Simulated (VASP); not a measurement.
# C (R-3m) in VASP: a series of runs

C is run at these levels: PBEsol; tasks: elastic constants.

Everything below comes from runs of VASP 6.6.1. Logs are shortened: lines on timing, memory, paths and dates and some standing lists are left out, and cuts for length are marked.

## Step 1: The cell of the first run

The structure is trigonal, space group R-3m (No. 166). Conventional cell: a = 2.434 Å, b = 2.434 Å, c = 8.547 Å, α = 90.00°, β = 90.00°, γ = 120.00°. Within 1.9 Å of C (site symmetry 3m) lie 3 C at 1.41 Å.

## Step 2: Elastic constants, PBEsol

The input, INCAR:

```
SYSTEM = C
ALGO     = Normal         ! electronic algorithm
EDIFF    = 1E-8           ! SCF threshold, eV
ENCUT    = 600            ! plane-wave cutoff, eV
GGA      = PS             ! functional
GGA_COMPAT= .FALSE.      
IBRION   = 6              ! ionic algorithm
ISIF     = 3              ! what is computed and relaxed
ISMEAR   = 0              ! smearing method
LASPH    = .TRUE.         ! aspherical terms in the spheres
LCHARG   = .TRUE.         ! write CHGCAR
LREAL    = .FALSE.        ! projectors in reciprocal space
LWAVE    = .FALSE.        ! write WAVECAR
NELM     = 120            ! most SCF steps
NFREE    = 2            
NSW      = 1              ! ionic steps
POTIM    = 0.015          ! step
PREC     = Accurate       ! precision mode
SIGMA    = 0.01           ! smearing width, eV
```

The input, KPOINTS:

```
k-points
0
G
  18 18 18
  0 0 0
```

The input, POSCAR:

```
C
1.0
    1.2167748306      0.7025052760      2.8490474279
   -1.2167748306      0.7025052760      2.8490474279
    0.0000000000     -1.4050105520      2.8490474279
C
2
Direct
    0.1662635185      0.1662635185      0.1662635185
    0.8337364815      0.8337364815      0.8337364815
```

Potentials or basis: VASP PAW PBE potentials, release 64 (C).

Command:

```
cat potpaw_PBE.64/C/POTCAR > POTCAR
mpirun -np 1 vasp_std > vasp.out
```

OUTCAR:

```text
SYSTEM = C
   EDIFF = 1E-8
   ENCUT = 600
   GGA = PS
   IBRION = 6
   ISIF = 3
   ISMEAR = 0
   LASPH = .TRUE.
   LREAL = .FALSE.
   NELM = 120
   NFREE = 2
   NSW = 1
   POTIM = 0.015
   PREC = Accurate

 ion  position               nearest neighbor table
   1  0.166  0.166  0.166-   2 1.41   2 1.41   2 1.41
   2  0.834  0.834  0.834-   1 1.41   1 1.41   1 1.41

  LATTYP: Found a trigonal (rhomboedric) cell.
 ALAT       =     3.1766532542
 COS(alpha) =     0.7065657483

  Lattice vectors:

 A1 = (   1.2167748306,   0.7025052760,   2.8490474279)
 A2 = (  -1.2167748306,   0.7025052760,   2.8490474279)
 A3 = (   0.0000000000,  -1.4050105520,   2.8490474279)

Analysis of symmetry for initial positions (statically):
=====================================================================
 Subroutine PRICEL returns:
 Original cell was already a primitive cell.

 Routine SETGRP: Setting up the symmetry group for a
 trigonal (rhombohedral) supercell.

 Subroutine GETGRP returns: Found 12 space group operations
 (whereof 12 operations were pure point group operations)
 out of a pool of 12 trial point group operations.

The static configuration has the point symmetry D_3d.

Analysis of symmetry for dynamics (positions and initial velocities):
=====================================================================
 Subroutine PRICEL returns:
 Original cell was already a primitive cell.

 Routine SETGRP: Setting up the symmetry group for a
 trigonal (rhombohedral) supercell.

 Subroutine GETGRP returns: Found 12 space group operations
 (whereof 12 operations were pure point group operations)
 out of a pool of 12 trial point group operations.

The dynamic configuration has the point symmetry D_3d.

 Subroutine INISYM returns: Found 12 space group operations
 (whereof 12 operations are pure point group operations),
 and found     1 'primitive' translations

----------------------------------------------------------------------------------------

                                     Primitive cell

  volume of cell :      14.6120

  direct lattice vectors                    reciprocal lattice vectors
     1.216774831  0.702505276  2.849047428     0.410922372  0.237246142  0.116998169
    -1.216774831  0.702505276  2.849047428    -0.410922372  0.237246142  0.116998169
     0.000000000 -1.405010552  2.849047428     0.000000000 -0.474492285  0.116998169

  length of vectors
     3.176653254  3.176653254  3.176653254     0.488703898  0.488703898  0.488703898

  position of ions in fractional coordinates (direct lattice)
     0.166263519  0.166263519  0.166263519
     0.833736481  0.833736481  0.833736481

  ion indices of the primitive-cell ions
   primitive index   ion index
                 1           1
                 2           2

----------------------------------------------------------------------------------------

 KPOINTS: k-points

Automatic generation of k-mesh.
[... 121 lines left out ...]
  Direction    XX          YY          ZZ          XY          YZ          ZX
  --------------------------------------------------------------------------------------
  -------------------------------------------------------------------------------------
  Total        1.4293271      1.4293271      1.3290146      0.0000000     -0.0000000     -0.0000000
  in kB      156.7225449    156.7225449    145.7235007      0.0000000     -0.0000000     -0.0000000
  external PRESSURE =     153.0561968 kB  Pullay stress =       0.0000000 kB
[... 89 lines left out ...]
  FREE ENERGIE OF THE ION-ELECTRON SYSTEM (eV)
  ---------------------------------------------------
  free  energy   TOTEN  =       -19.1351261815 eV

  energy  without entropy=      -19.1351261815  energy(sigma->0) =      -19.13512618

[... ionic steps 4 to 14 ...]

--------------------------------------- Ionic step       15  -------------------------------------------

 number of electron       8.0000000 magnetization

------------------------ aborting loop because EDIFF is reached ----------------------------------------
[... 67 lines left out ...]
--------------------------------------- Ionic step       17  -------------------------------------------

 number of electron       8.0000000 magnetization

 Free energy of the ion-electron system (eV)
  ---------------------------------------------------
  ext. energy  EPLUGINS =         0.00000000
  ---------------------------------------------------
  free energy    TOTEN  =       -19.16936443 eV

  energy without entropy =      -19.16936443  energy(sigma->0) =      -19.16936443

 E-fermi :   6.6293     XC(G=0): -11.7510

 val. band max:        6.4794924814   @ k =  -0.2222   0.3889   0.0556
 cond. band min:       6.7186502225   @ k =  -0.2222   0.3889   0.0556
 fundamental gap:      0.2391577411
 Fermi energy:         6.6293085481

 k-point     1 :       0.0000    0.0000    0.0000
  band No.  band energies     occupation
      1     -13.8159      2.00000
      2       0.9121      2.00000
      3       3.5559      2.00000
      4       3.5559      2.00000
      5      12.2774      0.00000
      6      15.1077      0.00000
      7      15.1077      0.00000
      8      18.0329      0.00000
[... 243 lines left out ...]
 k-point    24 :      -0.2222    0.0556    0.0000
  band No.  band energies     occupation
      1     -12.1981      2.00000
      2      -0.9401      2.00000
      3       1.2610      2.00000
      4       2.4455      2.00000
      5      13.1493      0.00000
      6      14.4868      0.00000
      7      15.6222      0.00000
      8      19.9391      0.00000

 [... further k-points ...]

------------------------ aborting loop because EDIFF is reached ----------------------------------------

  FORCE on cell =-STRESS in cart. coord.  units (eV):
  Direction    XX          YY          ZZ          XY          YZ          ZX
  --------------------------------------------------------------------------------------
  -------------------------------------------------------------------------------------
  Total        1.4346256      1.4346256      1.3008506      0.0000000      0.0000000      0.0000000
  in kB      157.3035107    157.3035108    142.6353794      0.0000000      0.0000000      0.0000000
  external PRESSURE =     152.4141336 kB  Pullay stress =       0.0000000 kB
[... 17 lines left out ...]
  FREE ENERGIE OF THE ION-ELECTRON SYSTEM (eV)
  ---------------------------------------------------
  free  energy   TOTEN  =       -19.1693644309 eV

  energy  without entropy=      -19.1693644309  energy(sigma->0) =      -19.16936443

 INTERNAL STRAIN TENSORS FROM STRAINED CELLS
 ============================================

 INTERNAL STRAIN TENSOR FOR ION    1 for displacements in x,y,z  (eV/Angst):
          X           Y           Z          XY          YZ          ZX
  --------------------------------------------------------------------------------
  x     0.00000     0.00000     0.00000    15.21381     0.00000     0.26436
  y    15.07100   -15.33498     0.00000     0.00033     0.26348    -0.00086
  z    -0.42403    -0.35036     1.53803     0.00003    -0.00342    -0.00001

 INTERNAL STRAIN TENSORS FROM DISPLACED ATOMS
 ============================================

 INTERNAL STRAIN TENSOR FOR ION    1 for displacements in x,y,z  (eV/Angst):
          X           Y           Z          XY          YZ          ZX
  --------------------------------------------------------------------------------
  x     0.00000     0.00000     0.00000    15.27595     0.00000     0.29511
  y    15.27595   -15.27595    -0.00000     0.00000     0.29511     0.00000
  z    -0.37944    -0.37944     1.52464     0.00000    -0.00000     0.00000

 INTERNAL STRAIN TENSOR FOR ION    2 for displacements in x,y,z  (eV/Angst):
          X           Y           Z          XY          YZ          ZX
  --------------------------------------------------------------------------------
  x     0.00000     0.00000     0.00000   -15.27595    -0.00000    -0.29511
  y   -15.27595    15.27595     0.00000    -0.00000    -0.29511     0.00000
  z     0.37944     0.37944    -1.52464     0.00000     0.00000     0.00000

 Eigenvectors and eigenvalues of the dynamical matrix
 ----------------------------------------------------

   1 f  =   49.045919 THz   308.164600 2PiTHz 1635.995773 cm-1   202.837533 meV
             X         Y         Z           dx          dy          dz
      0.000000  0.000000  1.421078     0.000000    0.707107    0.000000
      0.000000  0.000000  7.126064     0.000000   -0.707107   -0.000000
[... 11 lines left out ...]
   4 f  =    0.000000 THz     0.000003 2PiTHz    0.000014 cm-1     0.000002 meV
             X         Y         Z           dx          dy          dz
      0.000000  0.000000  1.421078    -0.434072   -0.549026    0.100756
      0.000000  0.000000  7.126064    -0.434072   -0.549026    0.100756

   5 f/i=    0.000000 THz     0.000001 2PiTHz    0.000008 cm-1     0.000001 meV
             X         Y         Z           dx          dy          dz
      0.000000  0.000000  1.421078    -0.515047    0.344734   -0.340419
      0.000000  0.000000  7.126064    -0.515047    0.344734   -0.340419

   6 f/i=    0.000000 THz     0.000002 2PiTHz    0.000012 cm-1     0.000002 meV
             X         Y         Z           dx          dy          dz
      0.000000  0.000000  1.421078     0.215194   -0.282363   -0.611525
      0.000000  0.000000  7.126064     0.215194   -0.282363   -0.611525

--------------------------------------------------------------------------------------------------------

 ELASTIC MODULI CONTR FROM IONIC RELAXATION (kBar)
 Direction    XX          YY          ZZ          XY          YZ          ZX
 --------------------------------------------------------------------------------
 XX        -433.8998    431.8508      4.1166      0.0000     -8.3624      0.0000
 YY         431.8508   -433.8998      4.1166     -0.0000      8.3624     -0.0000
 ZZ           4.1166      4.1166    -16.5410     -0.0000      0.0000     -0.0000
 XY           0.0000     -0.0000     -0.0000   -432.8753      0.0000     -8.3624
 YZ          -8.3624      8.3624      0.0000      0.0000     -0.1615      0.0000
 ZX           0.0000     -0.0000     -0.0000     -8.3624      0.0000     -0.1615
 --------------------------------------------------------------------------------

 TOTAL ELASTIC MODULI (kBar)
 Direction    XX          YY          ZZ          XY          YZ          ZX
 --------------------------------------------------------------------------------
 XX       13133.9396   2666.5052    -73.5028      0.0000     67.6588      0.0000
 YY        2666.5052  13133.9396    -73.5028     -0.0000    -67.6588     -0.0000
 ZZ         -73.5028    -73.5028   1388.9480     -0.0000     -0.0000     -0.0000
 XY           0.0000     -0.0000     -0.0000   5233.7172      0.0000     67.6588
 YZ          67.6588    -67.6588     -0.0000      0.0000    191.6729      0.0000
 ZX           0.0000     -0.0000     -0.0000     67.6588      0.0000    191.6731
 --------------------------------------------------------------------------------
```

Run time: 75 min. Hardware: 1 thread of Oxide Virtual Turin-like, shared host; peak memory 0.74 GiB.

Results:

* Voigt bulk modulus: 379 GPa
* Highest phonon frequency at Γ: 1636 cm⁻¹

Phonon frequencies in cm⁻¹ (negative: imaginary):
```tsv
q point	frequencies
(0.000, 0.000, 0.000)	0 0 0 835 1636 1636
```

Elastic tensor in Voigt notation (GPa, in the Cartesian axes of the cell as first typed):
```
1329  282    8    7    0    0
 282 1329    8   -7    0    0
   8    8  153    0    0    0
   7   -7    0   19    0    0
   0    0    0    0   19    7
   0    0    0    0    7  523
```

Clamped-ion elastic tensor (GPa):
```
1372  239    7    8    0    0
 239 1372    7   -8    0    0
   7    7  155    0    0    0
   8   -8    0   19    0    0
   0    0    0    0   19    8
   0    0    0    0    8  567
```

Note on the elastic constants: the pressures along x, y and z are 15.7, 15.7 and 14.6 GPa, from OUTCAR's first "in kB" line. VASP's IBRION = 6 tables leave the pressure out of the nine constants of the upper-left block (C11, C12, …, C33). This is a convention, and it matters only for a stressed cell: the moduli and the test of stability need the slopes of stress against strain, which include it. So each of those nine had the mean of the pressures along its two axes added, and the others, such as C44, are unchanged. For a stress that isn't hydrostatic this is approximate, and the constants may still be off by about 1.1 GPa. That makes C11 1329 GPa in place of 1313, and the Voigt bulk modulus 379 GPa in place of 363. The table in the OUTCAR excerpt is as VASP printed it.

Caveat: the cell is under stress, which shifts elastic constants; this functional lacks dispersion, which binds layers or chains, so the pressure and a relaxed spacing across them are unreliable; the PAW data sets were made with another functional, which shifts forces and pressure a little.

## Step 3: Elastic constants, PBEsol

This run uses another cell than the first one, of 8.38 Å³/atom.

The input, INCAR:

```
SYSTEM = C
PREC     = Accurate       ! precision mode
ENCUT    = 600            ! plane-wave cutoff, eV
EDIFF    = 1E-8           ! SCF threshold, eV
ISMEAR   = 0              ! smearing method
SIGMA    = 0.01           ! smearing width, eV
LREAL    = .FALSE.        ! projectors in reciprocal space
LASPH    = .TRUE.         ! aspherical terms in the spheres
NELM     = 120            ! most SCF steps
ALGO     = Normal         ! electronic algorithm
ISIF     = 3              ! what is computed and relaxed
LWAVE    = .FALSE.        ! write WAVECAR
LCHARG   = .TRUE.         ! write CHGCAR
GGA      = PS             ! functional
NBANDS   = 11             ! bands
IBRION   = 6              ! ionic algorithm
NFREE    = 2            
POTIM    = 0.015          ! step
NSW      = 1              ! ionic steps
GGA_COMPAT= .FALSE.
```

The input, KPOINTS:

```
regular mesh
0
G
  18 18 18
  0 0 0
```

The input, POSCAR:

```
C
1.0
    1.2263988879      0.7080617281      3.2169385360
   -1.2263988879      0.7080617281      3.2169385360
    0.0000000000     -1.4161234561      3.2169385360
C
2
Direct
    0.1665761461      0.1665761461      0.1665761461
    0.8334238539      0.8334238539      0.8334238539
```

Potentials or basis: VASP PAW PBE potentials, release 64 (C).

Command:

```
cat potpaw_PBE.64/C/POTCAR > POTCAR
mpirun -np 1 vasp_std > vasp.out
```

It took 2 h on 1 thread of Oxide Virtual Turin-like, shared host; peak memory 1 GiB.

Results (log left out):

| Property | Result |
| --- | --- |
| Voigt bulk modulus | 303 GPa |
| Highest phonon frequency at Γ | 1601 cm⁻¹ |

Phonon frequencies in cm⁻¹ (negative: imaginary):
| q point | frequencies |
| --- | --- |
| (0.000, 0.000, 0.000) | 0 0 0 862 1601 1601 |

Elastic tensor in Voigt notation (GPa, in the Cartesian axes of the cell as first typed):
```
1127  215   -2    2    0    0
 215 1127   -2   -2    0    0
  -2   -2   49    0    0    0
   2   -2    0    6    0    0
   0    0    0    0    6    2
   0    0    0    0    2  456
```

Clamped-ion elastic tensor (GPa):
```
1159  183   -2    2    0    0
 183 1159   -2   -2    0    0
  -2   -2   49    0    0    0
   2   -2    0    6    0    0
   0    0    0    0    6    2
   0    0    0    0    2  488
```

Note on the elastic constants: here the pressures along x, y and z are 3.6, 3.6 and 2.7 GPa, so each of the nine constants of the upper-left block (C11, C12, …, C33) had the mean of the pressures along its two axes added. For a stress that isn't hydrostatic this is approximate, and the constants may still be off by about 0.88 GPa. That makes C11 1127 GPa in place of 1124, and the Voigt bulk modulus 303 GPa in place of 299.

Caveat: the cell is under stress, which shifts elastic constants; this functional lacks dispersion, which binds layers or chains, so the pressure and a relaxed spacing across them are unreliable; the PAW data sets were made with another functional, which shifts forces and pressure a little.
